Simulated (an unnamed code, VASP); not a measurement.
## One calculation of Si2As2O, two programs

```
Si As O
1.0
    -2.57650    2.57650    3.24173
     2.57650   -2.57650    3.24173
     2.57650    2.57650   -3.24173
Si As O
2 2 1
Direct
  0.25000 0.75000 0.50000
  0.75000 0.25000 0.50000
  0.29327 0.29327 0.00000
  0.70673 0.70673 0.00000
  0.00000 0.00000 0.00000
```

Change from the starting cell: species swapped into the PrAs2Pd2 type (I4/mmm, No. 139).

Alike in both runs: functional PBE; k mesh 6 × 6 × 6; occupations gaussian, width 0.1 eV; no spin polarisation.

The unnamed code relaxed the structure, and its values are those at the end. VASP's run is a single point on that final structure, the one shown.

|  | VASP | unnamed code |
| --- | --- | --- |
| version | VASP 6.6.1 | unnamed code |
| potentials or method | VASP PAW PBE potentials, release 64 (Si, As, O) | scalar-relativistic, plane waves, PAW |
| plane-wave cutoff (eV) | 520 | 420 |
| valence electrons in the cell | 24 | 44 |

|  | VASP | unnamed code | unnamed code less VASP |
| --- | --- | --- | --- |
| gap on the k mesh at the Fermi level (eV) | none | none | - |
| pressure (GPa) | 0.3 | 0.1 | -0.23 |
| rms of the force components (eV/Å) | 0.010 | 0.014 | +0.0042 |

A gap of «none» marks a metal or a gap that the smearing closes. With one functional, cell and mesh, what is left measures potentials, basis and numerics. VASP's potentials hold 24 valence electrons a cell and the unnamed code's 44, so a difference there can come from the potentials and not from the codes.

Time and hardware:

|  | unnamed code | VASP |
| --- | --- | --- |
| wall time | 211 s | not given |
| run on | 1 thread | 1 core |
| processor | Intel Xeon at 2.5 GHz (Skylake/Cascade Lake) | Intel Xeon 6975P-C (Granite Rapids) |
| launch command | `dft run input.yaml --threads 1 --pin off --max-ram 2560MiB --backend cpu --events-out ev --progress --plain --runs-dir out` | `mpirun -np 1 vasp_std > vasp.out` |

Each time is that of a single run on a host shared with other jobs, which can slow it. The unnamed code's time covers its whole relaxation, of 22 steps. The unnamed code was a development build.
